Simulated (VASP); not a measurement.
Crystal: VRu.

```
V Ru
1.0
     2.99000    0.00000    0.00000
     0.00000    2.99000    0.00000
     0.00000    0.00000    2.99000
V Ru
1 1
Direct
  0.50000 0.50000 0.50000
  0.00000 0.00000 0.00000
```

- Program: VASP 6.6.1
- Task: relaxation of cell and atoms
- Functional: PBEsol
- Potentials or basis: VASP PAW PBE potentials, release 64 (V_sv, Ru_pv)
- Cutoff: 500 eV
- k mesh: 6 × 6 × 6
- Occupations: methfessel-paxton, width 0.1 eV
- Spin: collinear spin, ferromagnetic start
- Starting moments: [1.5, 0.0] μB

At the start: pressure -5.3 GPa; volume 13.37 Å³/atom.

**Question.** Where does the relaxation end?

**Answer.** Over 3 steps the energy falls by 4.5 meV/atom and the volume is 13.11 Å³/atom (-1.9 %); space group Pm-3m (No. 221, to 0.1 Å) before and after; moment 0.27 μB per cell.

The path:
```
step  energy change (eV)  largest force (eV/Å)  pressure (GPa)  volume (Å³)
   1              0.0000                0.0000           -5.30        26.73
   2              0.0383                0.0000           13.75        25.06
   3             -0.0089                0.0000           -0.10        26.21
```

Final structure:
```
V Ru
1.0
     2.97048    0.00000    0.00000
     0.00000    2.97048    0.00000
     0.00000    0.00000    2.97048
V Ru
1 1
Direct
  0.50000 0.50000 0.50000
  0.00000 0.00000 0.00000
```

Caveat: a moment this small can come from the mesh or the smearing; the PAW data sets were made with another functional, which shifts forces and pressure a little.

The PBEsol cell relaxation behind this (2 atoms in its input) took 30 s on one MPI rank of Intel Xeon 8481C. Command: `mpirun -np 1 vasp_std > vasp.out`. The host was shared with other jobs.
